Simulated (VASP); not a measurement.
# Nb32H (a cell with a defect) in VASP: notebook, part 2 of 2

VASP 6.6.1.

### Step 4. Single point, PBE

Input file INCAR:

```
PREC = Accurate
ENCUT = 520
EDIFF = 1E-6
ISMEAR = 0
SIGMA = 0.1
LREAL = Auto
LASPH = True
NELM = 60
ALGO = Normal
ISIF = 2
LWAVE = False
LCHARG = False
GGA = PE
NBANDS = 230
LUSENCCL = False
```

Input file KPOINTS:

```
Automatic mesh
0
Gamma
  3 3 3
```

Input file POSCAR:

```
Nb32H
1.0
    6.6222320028      6.6222320028      0.0000000000
    6.6222320028      0.0000000000     -6.6222320028
    0.0000000000      6.6222320028     -6.6222320028
Nb H
32 1
Direct
   -0.0004343702      0.4993536165      0.5006149737
    0.1255686904      0.6233179385      0.6266968596
    0.2511115587      0.7499817279      0.7489236254
    0.3825776564      0.8733553880      0.8674599437
   -0.0005806955      0.5017768176      0.0005346385
    0.1249590017      0.6239773083      0.1250268036
    0.2516129002      0.7426296750      0.2573242676
    0.3750015854      0.8739634156      0.3760127249
   -0.0000729361      0.0011150319      0.5000144964
    0.1239655300      0.1250473405      0.6249855786
    0.2501197480      0.2510807533      0.7489425012
    0.3755107793      0.3756050073      0.8745080960
   -0.0072490665      0.0015780178     -0.0016160714
    0.1233893647      0.1324502071      0.1266387224
    0.2494340276      0.2517308363      0.2505718615
    0.3755904352      0.3732865292      0.3766846282
    0.5006956112      0.4991180464      0.5008636814
    0.6259593440      0.6241626688      0.6240506219
    0.7517707018      0.7493968798      0.7482400191
    0.8733329635      0.8755415844      0.8744575088
    0.5010765250      0.4999980367     -0.0011320956
    0.6249983387      0.6239749677      0.1260416427
    0.7494029955      0.7494928444      0.2504819371
    0.8739819894      0.8749268370      0.3759926410
    0.5017509955     -0.0005707290      0.4982089873
    0.6256508377      0.1254650999      0.6243764939
    0.7491621402      0.2506380778      0.7493525594
    0.8740106806      0.3750018874      0.8749676087
    0.5010875485      0.0000682549     -0.0000597986
    0.6233194485      0.1255477005      0.1244600007
    0.7500033218      0.2510546292      0.2500344294
    0.8741963431      0.3759138911      0.3758122637
    0.1878450497     -0.0623290606      1.0622475167
```

Potentials or basis: VASP PAW PBE potentials, release 64 (Nb_sv, H).

Launch:

```
cat potpaw_PBE.64/Nb_sv/POTCAR potpaw_PBE.64/H/POTCAR > POTCAR
mpirun -np 1 vasp_std > vasp.out
```

OUTCAR:

```text
PREC = Accurate
   ENCUT = 520
   EDIFF = 1E-6
   ISMEAR = 0
   LREAL = Auto
   LASPH = True
   NELM = 60
   ISIF = 2
   GGA = PE

 ion  position               nearest neighbor table
   1  1.000  0.499  0.501-  18 2.86  32 2.86  10 2.86  28 2.86  24 2.87   6 2.87  16 2.88   2 2.88

   2  0.126  0.623  0.627-   7 2.82  11 2.85  19 2.86   5 2.86   3 2.86  17 2.87   1 2.88   9 2.89

   3  0.251  0.750  0.749-   8 2.85   4 2.86  12 2.86   2 2.86  18 2.87  10 2.87   6 2.88  20 2.89
[... 55 lines left out ...]
  31  0.750  0.251  0.250-  22 2.85  14 2.86  26 2.86  16 2.86  32 2.87  28 2.87  24 2.88  30 2.89

  32  0.874  0.376  0.376-  17 2.86  27 2.86  23 2.86   1 2.86   9 2.87  31 2.87  15 2.87   5 2.87

  33  0.188  0.938  0.062-   4 1.92  14 1.92   7 1.92  13 1.92

  LATTYP: Found a face centered cubic cell.
 ALAT       =    13.2444640056

  Lattice vectors:

 A1 = (   6.6222320028,   6.6222320028,   0.0000000000)
 A2 = (   6.6222320028,   0.0000000000,  -6.6222320028)
 A3 = (   0.0000000000,   6.6222320028,  -6.6222320028)

Analysis of symmetry for initial positions (statically):
=====================================================================
 Subroutine PRICEL returns:
 Original cell was already a primitive cell.

 Routine SETGRP: Setting up the symmetry group for a
 face centered cubic supercell.

 Subroutine GETGRP returns: Found  1 space group operations
 (whereof  1 operations were pure point group operations)
 out of a pool of 48 trial point group operations.

The static configuration has the point symmetry C_1 .

Analysis of symmetry for dynamics (positions and initial velocities):
=====================================================================
 Subroutine PRICEL returns:
 Original cell was already a primitive cell.

 Routine SETGRP: Setting up the symmetry group for a
 face centered cubic supercell.

 Subroutine GETGRP returns: Found  1 space group operations
 (whereof  1 operations were pure point group operations)
 out of a pool of 48 trial point group operations.

The dynamic configuration has the point symmetry C_1 .

 Subroutine INISYM returns: Found  1 space group operations
 (whereof  1 operations are pure point group operations),
 and found     1 'primitive' translations

----------------------------------------------------------------------------------------

                                     Primitive cell

  volume of cell :     580.8222

  direct lattice vectors                    reciprocal lattice vectors
     6.622232003  6.622232003  0.000000000     0.075503244  0.075503244  0.075503244
     6.622232003  0.000000000 -6.622232003     0.075503244 -0.075503244 -0.075503244
     0.000000000  6.622232003 -6.622232003    -0.075503244  0.075503244 -0.075503244

  length of vectors
     9.365250312  9.365250312  9.365250312     0.130775455  0.130775455  0.130775455

  position of ions in fractional coordinates (direct lattice)
     0.999565630  0.499353617  0.500614974
     0.125568690  0.623317939  0.626696860
     0.251111559  0.749981728  0.748923625
     0.382577656  0.873355388  0.867459944
     0.999419305  0.501776818  0.000534638
     0.124959002  0.623977308  0.125026804
[... 25 lines left out ...]
     0.874196343  0.375913891  0.375812264
     0.187845050  0.937670939  0.062247517

[... 75 lines left out ...]
  0.333333  0.333333 -0.333333      2.000000
 -0.333333  0.333333 -0.333333      2.000000
  0.333333 -0.333333 -0.333333      2.000000
   k-points           NKPTS =     14   k-points in BZ     NKDIM =     14   number of bands    NBANDS=    230
   number of dos      NEDOS =    301   number of ions     NIONS =     33
   total plane-waves  NPLWV = 343000
   dimension x,y,z NGX =    70 NGY =   70 NGZ =   70
   dimension x,y,z NGXF=   140 NGYF=  140 NGZF=  140
   ions per type =              32   1
   NGX,Y,Z   is equivalent  to a cutoff of  12.43, 12.43, 12.43 a.u.
   NGXF,Y,Z  is equivalent  to a cutoff of  24.85, 24.85, 24.85 a.u.
 SYSTEM =  unknown system
   PREC   = accura    normal or accurate (medium, high low for compatibility)
   ISTART =      0    job   : 0-new  1-cont  2-samecut
   ICHARG =      2    charge: 1-file 2-atom 10-const
   ISPIN  =      1    spin polarized calculation?
   LNONCOLLINEAR =      F non collinear calculations
   LSORBIT =      F    spin-orbit coupling
   LASPH  =      T    aspherical Exc in radial PAW
   ENCUT  =  520.0 eV  38.22 Ry    6.18 a.u.  17.41 17.41 17.41*2*pi/ulx,y,z
   NELM   =     60;   NELMIN=  2; NELMDL= -5     # of ELM steps
   EDIFF  = 0.1E-05   stopping-criterion for ELM
   LREAL  =      T    real-space projection
   EDIFFG = 0.1E-04   stopping-criterion for IOM
   NSW    =      0    number of steps for IOM
   IBRION =     -1    ionic relax: 0-MD 1-quasi-New 2-CG
   NFREE  =      0    steps in history (QN), initial steepest desc. (CG)
   ISIF   =      2    stress and relaxation
   ISYM   =      2    0-nonsym 1-usesym 2-fastsym
   POTIM  = 0.5000    time-step for ionic-motion
   TEBEG  =    0.0;   TEEND  =   0.0 temperature during run
   PSTRESS=    0.0 pullay stress
   NELECT =     417.0000    total number of electrons
   NUPDOWN=      -1.0000    fix difference up-down
   EMIN   =  10.00;   EMAX   =-10.00  energy-range for DOS
   EFERMI =   0.00;   METHOD = LEGACY
   ISMEAR =     0;   SIGMA  =   0.10  broadening in eV -4-tet -1-fermi 0-gaus
   EFERMI_NEDOS =   21; number of points for ismear=-14 and -15
   IALGO  =     38    algorithm
   IMIX   =      4    mixing-type and parameters
     AMIX     =   0.40;   BMIX     =  1.00
     AMIX_MAG =   1.60;   BMIX_MAG =  1.00
  volume/ion in A,a.u.               =      17.60       118.78
  Fermi-wavevector in a.u.,A,eV,Ry     =   1.465905  2.770159 29.237248  2.148877
  Thomas-Fermi vector in A             =   2.581706
   LORBIT       =      0    0 simple, 1 ext, 2 COOP (PROOUT), +10 PAW based schemes
   GGA     = PE    functional components
   LHFCALC =     F    Hartree Fock is set to
   AEXX    =    0.0000 exact exchange contribution
   IVDW    =     0    specifies the selected vdW correction
   LEPSILON=     F    determine dielectric tensor
   LRPA    =     F    only Hartree local field effects (RPA)
 non-spin polarized calculation
 Gauss-broadening in eV      SIGMA  =   0.10
  energy-cutoff  :      520.00
  volume of cell :      580.82
 maximum number of plane-waves:     15649
 NGX is ok and might be reduce to    70

 number of electron     416.9999996 magnetization

 Free energy of the ion-electron system (eV)
  ---------------------------------------------------
  ext. energy  EPLUGINS =         0.00000000
  ---------------------------------------------------
  free energy    TOTEN  =      -330.99041088 eV

  energy without entropy =     -330.81844628  energy(sigma->0) =     -330.90442858

 E-fermi :  11.0972     XC(G=0): -12.4763

 val. band max:       11.0893285641   @ k =   0.3333   0.3333  -0.3333
 cond. band min:      11.1018371457   @ k =   0.3333   0.0000  -0.3333
 fundamental gap:      0.0125085816
 Fermi energy:        11.0972051842

 k-point     1 :       0.0000    0.0000    0.0000
  band No.  band energies     occupation
      1     -43.2769      2.00000
      2     -43.1440      2.00000
      3     -43.1439      2.00000
      4     -43.1342      2.00000
      5     -43.1324      2.00000
      6     -43.1133      2.00000
[... 3111 lines left out ...]
    219      11.4847      0.00000
    220      11.9555      0.00000
 [bands above 220 left out]

------------------------ aborting loop because EDIFF is reached ----------------------------------------

  FORCE on cell =-STRESS in cart. coord.  units (eV):
  Direction    XX          YY          ZZ          XY          YZ          ZX
  --------------------------------------------------------------------------------------
  -------------------------------------------------------------------------------------
  Total       -0.1868549     -0.1821645     -0.1540062     -0.0048699     -0.0003221      0.0010768
  in kB       -0.5154326     -0.5024944     -0.4248206     -0.0134333     -0.0008884      0.0029702
  external PRESSURE =      -0.4809159 kB  Pullay stress =       0.0000000 kB

 VOLUME and BASIS-vectors are now :
 -----------------------------------------------------------------------------
  energy-cutoff  :      520.00
  volume of cell :      580.82
      direct lattice vectors                 reciprocal lattice vectors
     6.622232003  6.622232003  0.000000000     0.075503244  0.075503244  0.075503244
     6.622232003  0.000000000 -6.622232003     0.075503244 -0.075503244 -0.075503244
     0.000000000  6.622232003 -6.622232003    -0.075503244  0.075503244 -0.075503244

 POSITION                                       TOTAL-FORCE (eV/Angst)
 -----------------------------------------------------------------------------------
      9.92619      9.93454     -6.62202        -0.000091      0.001448     -0.000339
      4.95930      4.98168     -8.27789         0.000136      0.001221      0.001580
      6.62947      6.62247     -9.92610        -0.001538     -0.000535      0.006146
      8.31708      8.27804    -11.52808        -0.002204     -0.000729      0.001163
      9.94127      6.62193     -3.32642        -0.001617      0.003761     -0.001940
      4.95963      1.65546     -4.96008        -0.006822      0.001761      0.001145
[... 25 lines left out ...]
      8.27852      8.27785     -4.97810         0.001928     -0.000218      0.005659
      7.45343      1.65617     -6.62169        -0.004087     -0.001673     -0.000518
 -----------------------------------------------------------------------------------
    total drift:                                0.007417      0.002712      0.000286

  FREE ENERGIE OF THE ION-ELECTRON SYSTEM (eV)
  ---------------------------------------------------
  free  energy   TOTEN  =      -330.9904108768 eV

  energy  without entropy=     -330.8184462816  energy(sigma->0) =     -330.90442858
```

Wall time 2.8 min (1 × NVIDIA H100 80GB with 1 thread of Intel Xeon 8481C, shared host); peak memory 2.2 GiB.

What came out:

| Quantity | Value |
| --- | --- |
| Free energy | -330.9904 eV |
| Pressure | 0.0 GPa |
| Largest force | 0.007 eV/Å |
| Band gap on the k mesh | zero (an odd number of electrons rules out a gap without spin polarisation) |

Forces on the atoms (eV/Å):
```
Nb   0.000  0.001  0.000
Nb   0.000  0.001  0.002
Nb  -0.002 -0.001  0.006
Nb  -0.002 -0.001  0.001
Nb  -0.002  0.004 -0.002
Nb  -0.007  0.002  0.001
Nb   0.001  0.003 -0.001
Nb   0.002  0.005  0.000
Nb  -0.002  0.001 -0.002
Nb   0.002 -0.002 -0.001
Nb   0.006 -0.002  0.002
Nb  -0.001  0.000 -0.003
Nb  -0.002 -0.003 -0.001
Nb   0.001  0.000 -0.004
Nb   0.001 -0.002 -0.005
Nb   0.000  0.001 -0.001
Nb  -0.001  0.001 -0.001
Nb   0.002  0.000 -0.006
Nb   0.002 -0.001  0.004
Nb   0.001 -0.003  0.000
Nb  -0.003  0.001  0.005
Nb   0.002  0.004  0.000
Nb   0.002 -0.004  0.000
Nb  -0.006  0.002 -0.001
Nb   0.000  0.002  0.001
Nb  -0.001 -0.001  0.002
Nb   0.001 -0.003  0.000
Nb   0.001 -0.003  0.002
Nb   0.006  0.001  0.001
Nb   0.001 -0.002  0.001
Nb  -0.001  0.000 -0.004
Nb   0.002  0.000  0.006
H   -0.004 -0.002 -0.001
```
